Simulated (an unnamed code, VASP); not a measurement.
# Two plane-wave programs on LiNbO3

```xyz
10
Lattice="2.5684 1.4829 4.6291 -2.5684 1.4829 4.6291 0.0000 -2.9657 4.6291" Properties=species:S:1:pos:R:3 pbc="T T T"
Li    0.0000    0.0000    9.7968
Li    0.0000    0.0000    2.8532
Nb    0.0000    0.0000   13.7127
Nb    0.0000    0.0000    6.7691
O     1.5713   -0.1532    8.2100
O    -0.6530    1.4374    8.2100
O    -0.9183   -1.2842    8.2100
O     0.9971    1.3297    5.8954
O     0.6530   -1.5284    5.8954
O    -1.6501    0.1987    5.8954
```

Alike in both runs: functional r2SCAN; k mesh 9 × 9 × 9; occupations gaussian, width 0.02 eV; no spin polarisation.

The unnamed code relaxed the structure, and its values are those at the end. VASP's run is a single point on that final structure, the one shown.

|  | VASP | unnamed code |
| --- | --- | --- |
| version | VASP 6.6.1 | unnamed code |
| potentials or method | VASP PAW PBE potentials, release 64 (Li_sv, Nb_sv, O) | scalar-relativistic, plane waves, PAW |
| plane-wave cutoff (eV) | 520 | 600 |
| valence electrons in the cell | 68 | 68 |

VASP gave:

* gap on the k mesh at the Fermi level (eV): 4.01
* least direct gap on the mesh (eV): 4.08
* rms of the force components (eV/Å): 0.020

Task: What did the unnamed code give for the same quantities?

Result: gap on the k mesh at the Fermi level (eV): 4.02; least direct gap on the mesh (eV): 4.09; rms of the force components (eV/Å): 0.000.

VASP's potentials were made for PBE, not for r2SCAN. With one functional, cell and mesh, what is left measures potentials, basis and numerics.

Noted on VASP's run: the cutoff is under 1.25 times that of the potentials, so the pressure is a little rough.

Run times:

- unnamed code: 68 s of wall time on 8 threads of an Intel Xeon Platinum 8488C (Sapphire Rapids), started by `dft run input.yaml --threads 8 --pin off --max-ram 24576MiB --backend cpu --events-out ev --progress --plain --runs-dir out`.

Each time is that of a single run on a host shared with other jobs, which can slow it. The unnamed code's time covers its whole relaxation, of 8 steps. The unnamed code was a development build.
